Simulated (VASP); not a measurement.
# TiB2 (P6/mmm) in VASP: a series of runs, part 2 of 2

VASP 6.6.1. Earlier steps stand in the parts before.

## Step 4: Single point, LDA

Contents of INCAR:

```
PREC     = Accurate       # precision mode
ENCUT    = 500            # plane-wave cutoff, eV
EDIFF    = 1E-6           # SCF threshold, eV
ISMEAR   = 0              # smearing method
SIGMA    = 0.1            # smearing width, eV
LREAL    = False          # projectors in reciprocal space
LASPH    = True           # aspherical terms in the spheres
NELM     = 120            # most SCF steps
ALGO     = Normal         # electronic algorithm
ISIF     = 2              # what is computed and relaxed
LWAVE    = False          # write WAVECAR
LCHARG   = True           # write CHGCAR
LELF     = True           # ELF
LVHAR    = True         
NBANDS   = 16             # bands
GGA_COMPAT= False
```

Contents of KPOINTS:

```
regular mesh
0
Gamma
  9 9 6
```

Contents of POSCAR:

```
TiB2
1.0
    2.9947159684      0.0000000029      0.0000000000
   -1.4973579867      2.5935001043      0.0000000000
    0.0000000000      0.0000000000      3.1567000252
Ti B
1 2
Direct
    0.0000000000      0.0000000000      0.0000000000
    0.3333333333      0.6666666667      0.5000000000
    0.6666666667      0.3333333333      0.5000000000
```

Potentials or basis: VASP PAW LDA potentials, release 64 (Ti_sv, B).

Command:

```bash
$ cat potpaw_LDA.64/Ti_sv/POTCAR potpaw_LDA.64/B/POTCAR > POTCAR
$ mpirun -np 1 vasp_std > vasp.out
```

OUTCAR:

```text
PREC = Accurate
   ENCUT = 500
   EDIFF = 1E-6
   ISMEAR = 0
   LREAL = False
   LASPH = True
   NELM = 120
   ISIF = 2

 ion  position               nearest neighbor table
   1  0.000  0.000  0.000-   2 2.34   3 2.34   2 2.34   3 2.34   2 2.34   2 2.34   3 2.34   3 2.34
                             3 2.34   3 2.34   2 2.34   2 2.34
   2  0.333  0.667  0.500-   3 1.73   3 1.73   3 1.73   1 2.34   1 2.34   1 2.34   1 2.34   1 2.34
                             1 2.34
   3  0.667  0.333  0.500-   2 1.73   2 1.73   2 1.73   1 2.34   1 2.34   1 2.34   1 2.34   1 2.34
                             1 2.34

  LATTYP: Found a hexagonal cell.
 ALAT       =     2.9947159684
 C/A-ratio  =     1.0540899566

  Lattice vectors:

 A1 = (   2.9947159684,   0.0000000029,   0.0000000000)
 A2 = (  -1.4973579867,   2.5935001043,   0.0000000000)
 A3 = (   0.0000000000,   0.0000000000,   3.1567000252)

Analysis of symmetry for initial positions (statically):
=====================================================================
 Subroutine PRICEL returns:
 Original cell was already a primitive cell.

 Routine SETGRP: Setting up the symmetry group for a
 hexagonal supercell.

 Subroutine GETGRP returns: Found 24 space group operations
 (whereof 24 operations were pure point group operations)
 out of a pool of 24 trial point group operations.

The static configuration has the point symmetry D_6h.

Analysis of symmetry for dynamics (positions and initial velocities):
=====================================================================
 Subroutine PRICEL returns:
 Original cell was already a primitive cell.

 Routine SETGRP: Setting up the symmetry group for a
 hexagonal supercell.

 Subroutine GETGRP returns: Found 24 space group operations
 (whereof 24 operations were pure point group operations)
 out of a pool of 24 trial point group operations.

The dynamic configuration has the point symmetry D_6h.

 Subroutine INISYM returns: Found 24 space group operations
 (whereof 24 operations are pure point group operations),
 and found     1 'primitive' translations

[... 118 lines left out ...]
  Fermi-wavevector in a.u.,A,eV,Ry     =   1.476864  2.790869 29.676050  2.181128
  Thomas-Fermi vector in A             =   2.591339
   LORBIT       =      0    0 simple, 1 ext, 2 COOP (PROOUT), +10 PAW based schemes
   GGA     = CA    functional components
   LHFCALC =     F    Hartree Fock is set to
   AEXX    =    0.0000 exact exchange contribution
   IVDW    =     0    specifies the selected vdW correction
   LEPSILON=     F    determine dielectric tensor
   LRPA    =     F    only Hartree local field effects (RPA)
 non-spin polarized calculation
 Gauss-broadening in eV      SIGMA  =   0.10
  energy-cutoff  :      500.00
  volume of cell :       24.52
 maximum number of plane-waves:       646
 NGX is ok and might be reduce to    24

 number of electron      18.0000000 magnetization

 Free energy of the ion-electron system (eV)
  ---------------------------------------------------
  ext. energy  EPLUGINS =         0.00000000
  ---------------------------------------------------
  free energy    TOTEN  =       -26.92119190 eV

  energy without entropy =      -26.92058536  energy(sigma->0) =      -26.92088863

 E-fermi :  10.4979     XC(G=0): -13.1736

 val. band max:       10.3255424457   @ k =   0.1111  -0.0000   0.5000
 cond. band min:      10.5691963309   @ k =   0.0000   0.0000   0.3333
 fundamental gap:      0.2436538851
 Fermi energy:        10.4978864177

 k-point     1 :       0.0000    0.0000    0.0000
  band No.  band energies     occupation
      1     -45.6841      2.00000
      2     -22.4294      2.00000
      3     -22.0895      2.00000
      4     -22.0895      2.00000
      5      -3.0887      2.00000
      6       7.6729      2.00000
[... 433 lines left out ...]
      3     -22.4135      2.00000
      4     -22.3935      2.00000
      5       2.0958      2.00000
      6       2.0958      2.00000
[... 8 lines left out ...]
     15      21.5209      0.00000
     16      21.5558      0.00000

 [... further k-points ...]

------------------------ aborting loop because EDIFF is reached ----------------------------------------

  FORCE on cell =-STRESS in cart. coord.  units (eV):
  Direction    XX          YY          ZZ          XY          YZ          ZX
  --------------------------------------------------------------------------------------
  -------------------------------------------------------------------------------------
  Total        0.1001356      0.1001356      0.1058124      0.0000000     -0.0000000      0.0000000
  in kB        6.5437067      6.5437067      6.9146800      0.0000000     -0.0000000      0.0000000
  external PRESSURE =       6.6673644 kB  Pullay stress =       0.0000000 kB

 VOLUME and BASIS-vectors are now :
 -----------------------------------------------------------------------------
  energy-cutoff  :      500.00
  volume of cell :       24.52
      direct lattice vectors                 reciprocal lattice vectors
     2.994715968  0.000000003  0.000000000     0.333921484  0.192789659  0.000000000
    -1.497357987  2.593500104  0.000000000    -0.000000000  0.385579317  0.000000000
     0.000000000  0.000000000  3.156700025     0.000000000  0.000000000  0.316786515

 POSITION                                       TOTAL-FORCE (eV/Angst)
 -----------------------------------------------------------------------------------
      0.00000      0.00000      0.00000        -0.000000     -0.000000     -0.000000
     -0.00000      1.72900      1.57835        -0.000000      0.000000     -0.000000
      1.49736      0.86450      1.57835         0.000000     -0.000000      0.000000
 -----------------------------------------------------------------------------------
    total drift:                               -0.000000      0.000000      0.000000

  FREE ENERGIE OF THE ION-ELECTRON SYSTEM (eV)
  ---------------------------------------------------
  free  energy   TOTEN  =       -26.9211918970 eV

  energy  without entropy=      -26.9205853556  energy(sigma->0) =      -26.92088863
```

OSZICAR:

```text
N       E                     dE             d eps       ncg     rms          rms(c)
DAV:   1     0.118700979349E+03    0.11870E+03   -0.89551E+03  1536   0.127E+03
DAV:   2    -0.252670266355E+02   -0.14397E+03   -0.13944E+03  1656   0.340E+02
DAV:   3    -0.320639370673E+02   -0.67969E+01   -0.66971E+01  2240   0.717E+01
DAV:   4    -0.322091836073E+02   -0.14525E+00   -0.14513E+00  1904   0.919E+00
DAV:   5    -0.322117724692E+02   -0.25889E-02   -0.25888E-02  2160   0.109E+00    0.173E+01
DAV:   6    -0.269433732490E+02    0.52684E+01   -0.20618E+01  2136   0.498E+01    0.383E+00
DAV:   7    -0.269233236733E+02    0.20050E-01   -0.10927E+00  1640   0.121E+01    0.354E+00
DAV:   8    -0.269212704356E+02    0.20532E-02   -0.73444E-02  2416   0.225E+00    0.902E-01
DAV:   9    -0.269215538344E+02   -0.28340E-03   -0.26874E-02  1920   0.220E+00    0.255E-01
DAV:  10    -0.269212281445E+02    0.32569E-03   -0.30363E-03  2184   0.667E-01    0.719E-02
DAV:  11    -0.269212008266E+02    0.27318E-04   -0.26832E-04  1880   0.162E-01    0.717E-02
DAV:  12    -0.269211921549E+02    0.86717E-05   -0.58654E-05  1896   0.893E-02    0.700E-03
DAV:  13    -0.269211918970E+02    0.25790E-06   -0.35757E-06  1704   0.169E-02
   1 F= -.26921192E+02 E0= -.26920889E+02  d E =-.606541E-03
```

Wall time 12 s (1 thread of Intel Xeon (Emerald Rapids), shared host); peak memory 0.14 GiB.

Results:

```yaml
Free_energy: -26.9212 eV
Pressure: 0.7 GPa
Band_gap_on_the_k_mesh: zero (bands 9 and 10 overlap by 0.40 eV)
```

## Step 5: Overview

| task | cell | k mesh | smearing | gap on the mesh (eV) | pressure (GPa) |
| --- | --- | --- | --- | --- | --- |
| single point | a = 2.994, b = 2.994, c = 3.159 Å, angles 90.0, 90.0, 120.0°, 3 atoms | 15 × 15 × 12 | fermi-dirac 0.15 eV | none | 0.7 |
| relaxation of cell and atoms | relaxed from a = 2.994, b = 2.994, c = 3.159 Å, angles 90.0, 90.0, 120.0°, 3 atoms | 15 × 15 × 12 | fermi-dirac 0.15 eV | none | 0.0 |
| single point | a = 2.995, b = 2.995, c = 3.157 Å, angles 90.0, 90.0, 120.0°, 3 atoms | 9 × 9 × 6 | gaussian 0.1 eV | none | 0.7 |

Alike in all rows: level LDA; potentials or basis VASP PAW LDA potentials, release 64 (Ti_sv, B); no spin polarisation; cutoff (eV) 500.

Absolute energies hang on the potentials; compare differences alone.

The gap in the log of VASP goes by the Fermi energy; the results here count the filled bands.